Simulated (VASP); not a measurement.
Runs of VASP 6.6.1 on GaP (zincblende type). The structure is that of space group F-43m (No. 216), or close to it. The cells are those of the table. 

```tsv
task	cell	gap on the mesh (eV)	pressure (GPa)
single point	a = 3.278 Å, angles 60.0°, 2 atoms	0.17	(a)
single point	a = 3.277 Å, angles 60.0°, 2 atoms	0.17	119.2
relaxation of cell and atoms	relaxed to 120 GPa from a = 3.278 Å, angles 60.0°, 2 atoms	0.16	120.0
relaxation of cell and atoms	relaxed to 120 GPa from a = 3.185 Å, angles 60.0°, 2 atoms	0.16	120.0
```

Alike in all rows: level PBE; potentials or basis VASP PAW PBE potentials, release 64 (Ga_d, P); no spin polarisation; k mesh 14 × 14 × 14; cutoff (eV) 500; smearing fermi-dirac 0.1 eV.

Estimate the missing entries.

(a) 119.0.

Caveats: semilocal functionals underestimate gaps, and a narrow one can read as zero; the cell stands under pressure (at least some runs); the cell is relaxed towards a set pressure, so the run minimises the enthalpy, not the energy (at least some runs).

A k mesh can miss the band edges, and the runs leave out spin-orbit coupling on Ga.

Wall-clock times with 2 atoms in the input: PBE single point (2 runs), 17 to 18 s each; PBE cell relaxation (2 runs), 28 s to 1.9 min each. They ran on one MPI rank of Intel Xeon 8259CL. Launch command: `mpirun -np 1 vasp_std > vasp.out`. This isn't a like-for-like benchmark. The hosts were shared, so the times are rough.
